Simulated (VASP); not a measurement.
# Sb (P6_3/mmc) in VASP: a series of runs

The runs below take Sb through vibrations by perturbation theory, elastic constants, with PBEsol.

Program: VASP 6.6.1. These are calculated values, not measurements. Logs are shortened: lines on timing, memory, paths and dates and some standing lists are left out, and cuts for length are marked.

**1. The cell of the first run**

The structure is hexagonal, space group P6_3/mmc (No. 194). Conventional cell: a = 3.355 Å, b = 3.355 Å, c = 5.470 Å, α = 90.00°, β = 90.00°, γ = 120.00°. Within 4.4 Å of Sb (site symmetry -6m2) lie 12 Sb at 3.35 Å.

This isn't the form of Sb at room conditions, which is rhombohedral.

**2. Vibrations by perturbation theory, PBEsol**

File INCAR:

```
SYSTEM = Sb
PREC = Accurate
ENCUT = 520
EDIFF = 1E-8
ISMEAR = -1
SIGMA = 0.05
LREAL = .FALSE.
LASPH = .TRUE.
NELM = 60
ALGO = Normal
ISIF = 2
LWAVE = .FALSE.
LCHARG = .FALSE.
GGA = PS
IBRION = 8
NSW = 1
```

File KPOINTS:

```
Automatic mesh
0
G
  8 8 4
  0 0 0
```

File POSCAR:

```
Sb
1.0
    3.3545324186      0.0000000000      0.0000000000
   -1.6772662093      2.9051102923      0.0000000000
    0.0000000000      0.0000000000      5.4701606500
Sb
2
Direct
    0.6666666667      0.3333333333      0.7500000000
    0.3333333333      0.6666666667      0.2500000000
```

Potentials or basis: VASP PAW PBE potentials, release 64 (Sb).

On the command line:

```
$ cat potpaw_PBE.64/Sb/POTCAR > POTCAR
$ mpirun -np 1 vasp_std > vasp.out
```

OUTCAR:

```text
SYSTEM = Sb
   PREC = Accurate
   ENCUT = 520
   EDIFF = 1E-8
   ISMEAR = -1
   LREAL = .FALSE.
   LASPH = .TRUE.
   NELM = 60
   ISIF = 2
   GGA = PS
   IBRION = 8
   NSW = 1

 ion  position               nearest neighbor table
   1  0.667  0.333  0.750-   2 3.35   2 3.35   2 3.35   2 3.35   2 3.35   2 3.35
   2  0.333  0.667  0.250-   1 3.35   1 3.35   1 3.35   1 3.35   1 3.35   1 3.35

  LATTYP: Found a hexagonal cell.
 ALAT       =     3.3545324186
 C/A-ratio  =     1.6306775334

  Lattice vectors:

 A1 = (   3.3545324186,   0.0000000000,   0.0000000000)
 A2 = (  -1.6772662093,   2.9051102923,   0.0000000000)
 A3 = (   0.0000000000,   0.0000000000,   5.4701606500)

Analysis of symmetry for initial positions (statically):
=====================================================================
 Subroutine PRICEL returns:
 Original cell was already a primitive cell.

 Routine SETGRP: Setting up the symmetry group for a
 hexagonal supercell.

 Subroutine GETGRP returns: Found 24 space group operations
 (whereof 12 operations were pure point group operations)
 out of a pool of 24 trial point group operations.

The static configuration has the point symmetry D_3d.
 The point group associated with its full space group is D_6h.

Analysis of symmetry for dynamics (positions and initial velocities):
=====================================================================
 Subroutine PRICEL returns:
 Original cell was already a primitive cell.

 Routine SETGRP: Setting up the symmetry group for a
 hexagonal supercell.

 Subroutine GETGRP returns: Found 24 space group operations
 (whereof 12 operations were pure point group operations)
 out of a pool of 24 trial point group operations.

The dynamic configuration has the point symmetry D_3d.
 The point group associated with its full space group is D_6h.

 Subroutine INISYM returns: Found 24 space group operations
 (whereof 12 operations are pure point group operations),
 and found     1 'primitive' translations

----------------------------------------------------------------------------------------

                                     Primitive cell

  volume of cell :      53.3083

  direct lattice vectors                    reciprocal lattice vectors
     3.354532419  0.000000000  0.000000000     0.298104139  0.172110505  0.000000000
    -1.677266209  2.905110292  0.000000000     0.000000000  0.344221010  0.000000000
     0.000000000  0.000000000  5.470160650     0.000000000  0.000000000  0.182809987

  length of vectors
     3.354532419  3.354532419  5.470160650     0.344221010  0.344221010  0.182809987

  position of ions in fractional coordinates (direct lattice)
     0.666666667  0.333333333  0.750000000
     0.333333333  0.666666667  0.250000000

  ion indices of the primitive-cell ions
   primitive index   ion index
                 1           1
                 2           2

----------------------------------------------------------------------------------------

 KPOINTS: Automatic mesh

Automatic generation of k-mesh.
 Grid dimensions read from file:
 generate k-points for:    8    8    4

 Generating k-lattice:

  Cartesian coordinates                     Fractional coordinates (reciprocal lattice)
     0.037263017  0.021513813  0.000000000     0.125000000  0.000000000  0.000000000
     0.000000000  0.043027626  0.000000000     0.000000000  0.125000000  0.000000000
     0.000000000  0.000000000  0.045702497     0.000000000  0.000000000  0.250000000

  Length of vectors
     0.043027626  0.043027626  0.045702497

  Shift w.r.t. Gamma in fractional coordinates (k-lattice)
     0.000000000  0.000000000  0.000000000

 Subroutine IBZKPT returns following result:
 ===========================================

 Found     30 irreducible k-points:

 Following reciprocal coordinates:
            Coordinates               Weight
  0.000000  0.000000  0.000000      1.000000
  0.125000  0.000000  0.000000      6.000000
  0.250000  0.000000  0.000000      6.000000
  0.375000  0.000000  0.000000      6.000000
  0.500000  0.000000  0.000000      3.000000
  0.125000  0.125000  0.000000      6.000000
[... 16 lines left out ...]
  0.250000  0.000000  0.500000      6.000000
  0.375000  0.000000  0.500000      6.000000
 [... further k-points ...]
   k-points           NKPTS =     30   k-points in BZ     NKDIM =     30   number of bands    NBANDS=      9
   number of dos      NEDOS =    301   number of ions     NIONS =      2
   total plane-waves  NPLWV =  32928
   dimension x,y,z NGX =    28 NGY =   28 NGZ =   42
[... 24 lines left out ...]
   PSTRESS=    0.0 pullay stress
   NELECT =      10.0000    total number of electrons
   NUPDOWN=      -1.0000    fix difference up-down
   EMIN   =  10.00;   EMAX   =-10.00  energy-range for DOS
   EFERMI =   0.00;   METHOD = LEGACY
   ISMEAR =    -1;   SIGMA  =   0.05  broadening in eV -4-tet -1-fermi 0-gaus
   EFERMI_NEDOS =   21; number of points for ismear=-14 and -15
   IALGO  =     38    algorithm
   IMIX   =      4    mixing-type and parameters
     AMIX     =   0.40;   BMIX     =  1.00
     AMIX_MAG =   1.60;   BMIX_MAG =  1.00
  volume/ion in A,a.u.               =      26.65       179.87
  Fermi-wavevector in a.u.,A,eV,Ry     =   0.937152  1.770960 11.949364  0.878253
  Thomas-Fermi vector in A             =   2.064234
   LORBIT       =      0    0 simple, 1 ext, 2 COOP (PROOUT), +10 PAW based schemes
   GGA     = PS    functional components
   LHFCALC =     F    Hartree Fock is set to
   AEXX    =    0.0000 exact exchange contribution
   IVDW    =     0    specifies the selected vdW correction
   LEPSILON=     F    determine dielectric tensor
   LRPA    =     F    only Hartree local field effects (RPA)
 non-spin polarized calculation
  energy-cutoff  :      520.00
  volume of cell :       53.31
 maximum number of plane-waves:      1454
 NGX is ok and might be reduce to    28
   NGX = 13   NGY = 13   NGZ = 21

--------------------------------------- Ionic step        1  -------------------------------------------

 number of electron      10.0000000 magnetization

 Free energy of the ion-electron system (eV)
  ---------------------------------------------------
  ext. energy  EPLUGINS =         0.00000000
  ---------------------------------------------------
  free energy    TOTEN  =        -8.65043831 eV

  energy without entropy =       -8.63695255  energy(sigma->0) =       -8.64369543

 E-fermi :   8.4441     XC(G=0): -10.3761

 val. band max:        8.4237534494   @ k =   0.2500   0.2500   0.2500
 cond. band min:       8.5274619912   @ k =   0.2500   0.1250   0.2500
 fundamental gap:      0.1037085418
 Fermi energy:         8.4441261202

 k-point     1 :       0.0000    0.0000    0.0000
  band No.  band energies     occupation
      1      -4.5065      2.00000
      2      -0.6813      2.00000
      3       2.6277      2.00000
      4      12.1160      0.00000
      5      12.1160      0.00000
      6      13.7540      0.00000
      7      13.7540      0.00000
      8      14.0154      0.00000
      9      16.2503      0.00000
[... 265 lines left out ...]
 k-point    24 :       0.3750    0.0000    0.5000
  band No.  band energies     occupation
      1      -0.9548      2.00000
      2      -0.9548      2.00000
      3       4.5816      2.00000
      4       4.5816      2.00000
      5       9.8374      0.00000
      6       9.8374      0.00000
      7      10.4074      0.00000
      8      10.4074      0.00000
      9      14.1926      0.00000

 [... further k-points ...]

------------------------ aborting loop because EDIFF is reached ----------------------------------------

  FORCE on cell =-STRESS in cart. coord.  units (eV):
  Direction    XX          YY          ZZ          XY          YZ          ZX
  --------------------------------------------------------------------------------------
  -------------------------------------------------------------------------------------
  Total       -0.6318656     -0.6318656      0.0781263      0.0000000     -0.0000000      0.0000000
  in kB      -18.9906837    -18.9906837      2.3480800      0.0000000     -0.0000000      0.0000000
  external PRESSURE =     -11.8777625 kB  Pullay stress =       0.0000000 kB

 VOLUME and BASIS-vectors are now :
 -----------------------------------------------------------------------------
  energy-cutoff  :      520.00
  volume of cell :       53.31
      direct lattice vectors                 reciprocal lattice vectors
     3.354532419  0.000000000  0.000000000     0.298104139  0.172110505  0.000000000
    -1.677266209  2.905110292  0.000000000     0.000000000  0.344221010  0.000000000
     0.000000000  0.000000000  5.470160650     0.000000000  0.000000000  0.182809987

 POSITION                                       TOTAL-FORCE (eV/Angst)
 -----------------------------------------------------------------------------------
      1.67727      0.96837      4.10262         0.000000      0.000000      0.000000
     -0.00000      1.93674      1.36754         0.000000     -0.000000      0.000000
 -----------------------------------------------------------------------------------
    total drift:                                0.000000     -0.000000      0.000000

  FREE ENERGIE OF THE ION-ELECTRON SYSTEM (eV)
  ---------------------------------------------------
  free  energy   TOTEN  =        -8.6504383101 eV

  energy  without entropy=       -8.6369525506  energy(sigma->0) =       -8.64369543

[... ionic steps 2 to 3 ...]

--------------------------------------- Ionic step        4  -------------------------------------------

------------------------ aborting loop because EDIFF is reached ----------------------------------------

[... ionic steps 5 to 5 ...]

--------------------------------------- Ionic step        6  -------------------------------------------

 Free energy of the ion-electron system (eV)
  ---------------------------------------------------
  ---------------------------------------------------
  free energy    TOTEN  =        -0.03606271 eV

  energy without entropy =       -0.03606271

------------------------ aborting loop because EDIFF is reached ----------------------------------------

 INTERNAL STRAIN TENSOR  FOR ION    1  DIRECTION 3   (eV/Angst):
 -----------------------------------------------------------------------------
    -0.01628  0.00000  0.00000
     0.00000 -0.01628  0.00000
     0.00000 -0.00000  0.02977

 INTERNAL STRAIN TENSOR FOR ION    2 for displacements in x,y,z  (eV/Angst):
          X           Y           Z          XY          YZ          ZX
  --------------------------------------------------------------------------------
  x     0.00000     0.00000     0.00000    -0.46358     0.00000     0.00000
  y    -0.46358     0.46358     0.00000     0.00000     0.00000     0.00000
  z    -0.00000     0.00000    -0.00000     0.00000    -0.00000     0.00000

 SECOND DERIVATIVES (NOT SYMMETRIZED)
 ------------------------------------
               1X          1Y          1Z          2X          2Y          2Z
  1X     0.149291    0.000000    0.000000   -0.149291    0.000000    0.000000
  1Y     0.000000    0.149291    0.000000    0.000000   -0.149291    0.000000
  1Z     0.000000    0.000000   -1.234636    0.000000    0.000000    1.234636
  2X    -0.149291    0.000000    0.000000    0.149291    0.000000    0.000000
  2Y     0.000000   -0.149291    0.000000    0.000000    0.149291    0.000000
  2Z     0.000000    0.000000    1.234636    0.000000    0.000000   -1.234636

 Eigenvectors and eigenvalues of the dynamical matrix
 ----------------------------------------------------

   1 f  =    2.226388 THz    13.988806 2PiTHz   74.264295 cm-1     9.207595 meV
             X         Y         Z           dx          dy          dz
      1.677266  0.968370  4.102620     0.000000    0.000000   -0.707107
     -0.000000  1.936740  1.367540     0.000000    0.000000    0.707107
[... 11 lines left out ...]
   4 f  =    0.000000 THz     0.000000 2PiTHz    0.000000 cm-1     0.000000 meV
             X         Y         Z           dx          dy          dz
      1.677266  0.968370  4.102620     0.000000    0.000000    0.707107
     -0.000000  1.936740  1.367540     0.000000    0.000000    0.707107

   5 f/i=    0.774191 THz     4.864388 2PiTHz   25.824244 cm-1     3.201797 meV
             X         Y         Z           dx          dy          dz
      1.677266  0.968370  4.102620     0.000000    0.707107    0.000000
     -0.000000  1.936740  1.367540     0.000000   -0.707107    0.000000

   6 f/i=    0.774191 THz     4.864388 2PiTHz   25.824244 cm-1     3.201797 meV
             X         Y         Z           dx          dy          dz
      1.677266  0.968370  4.102620    -0.707107    0.000000    0.000000
     -0.000000  1.936740  1.367540     0.707107    0.000000    0.000000

--------------------------------------------------------------------------------------------------------

 ELASTIC MODULI CONTR FROM IONIC RELAXATION (kBar)
 Direction    XX          YY          ZZ          XY          YZ          ZX
 --------------------------------------------------------------------------------
 XX          -0.0000      0.0000      0.0000     -0.0000      0.0000      0.0000
 YY           0.0000     -0.0000     -0.0000      0.0000     -0.0000      0.0000
 ZZ           0.0000     -0.0000     -0.0000      0.0000     -0.0000      0.0000
 XY          -0.0000      0.0000      0.0000     -0.0000      0.0000      0.0000
 YZ           0.0000     -0.0000     -0.0000      0.0000     -0.0000      0.0000
 ZX           0.0000      0.0000      0.0000      0.0000      0.0000      0.0000
 --------------------------------------------------------------------------------
```

Run time: 2.6 min. Hardware: 1 thread of Intel Xeon 8259CL, shared host; peak memory 0.26 GiB.

What came out:

* Highest phonon frequency at Γ: 74 cm⁻¹
* Most unstable mode: 26i cm⁻¹

Phonon frequencies in cm⁻¹ (negative: imaginary):
```tsv
q point	frequencies
(0.000, 0.000, 0.000)	-26 -26 0 0 0 74
```

Caveat: the cell stands under pressure or tension, which shifts response properties; some modes are imaginary; the PAW data sets were made with another functional, which shifts forces and pressure a little; spin-orbit coupling is left out, which moves the levels of the heavy elements.

**3. Elastic constants, PBEsol**

File INCAR:

```
ALGO = Normal
EDIFF = 1E-8
ENCUT = 600
GGA = PS
IBRION = 6
ISIF = 3
ISMEAR = -1
LASPH = True
LCHARG = True
LREAL = False
LWAVE = False
NBANDS = 12
NELM = 80
NFREE = 2
NSW = 1
POTIM = 0.015
PREC = Accurate
SIGMA = 0.05
```

File KPOINTS:

```
k-points
0
Gamma
  8 8 4
```

POSCAR is that of step 2.

Potentials or basis: VASP PAW PBE potentials, release 64 (Sb).

On the command line:

```
$ cat potpaw_PBE.64/Sb/POTCAR > POTCAR
$ mpirun -np 1 vasp_std > vasp.out
```

Wall time 12 min (1 thread of Intel Xeon 8259CL, shared host); peak memory 0.29 GiB.

The run converged. Its results:

| Property | Result |
| --- | --- |
| Voigt bulk modulus | 65 GPa |
| Highest phonon frequency at Γ | 68 cm⁻¹ |
| Most unstable mode | 27i cm⁻¹ |

Phonon frequencies in cm⁻¹ (negative: imaginary):
```
              q point       frequencies
(0.000, 0.000, 0.000)  -27 -27 0 0 0 68
```

Elastic tensor in Voigt notation (GPa, in the Cartesian axes of the cell as first typed):
```
 75  65  50   0   0   0
 65  75  50   0   0   0
 50  50 102   0   0   0
  0   0   0   3   0   0
  0   0   0   0   3   0
  0   0   0   0   0   5
```

Clamped-ion elastic tensor (GPa):
```
 75  65  50   0   0   0
 65  75  50   0   0   0
 50  50 102   0   0   0
  0   0   0   3   0   0
  0   0   0   0   3   0
  0   0   0   0   0   5
```

Note on the elastic constants: the pressures along x, y and z are −1.9, −1.9 and 0.23 GPa, from the first "in kB" line of OUTCAR. That line isn't among those quoted here. With IBRION = 6, VASP's tables follow a convention in which the nine constants of the upper-left block (C11, C12, …, C33) lack the cell's pressure, while stability, moduli and sound speeds follow from the slopes of stress against strain, which include it. So each of those nine had the mean of the pressures along its two axes added, and the others, such as C44, are unchanged. For a stress that isn't hydrostatic this is approximate, and the constants may still be off by about 2.1 GPa. That makes C11 75 GPa in place of 77, and the Voigt bulk modulus 65 GPa in place of 66.

Caveat: the cell is under stress, which shifts elastic constants; some modes are imaginary; the PAW data sets were made with another functional, which shifts forces and pressure a little; spin-orbit coupling is left out, which moves the levels of the heavy elements.
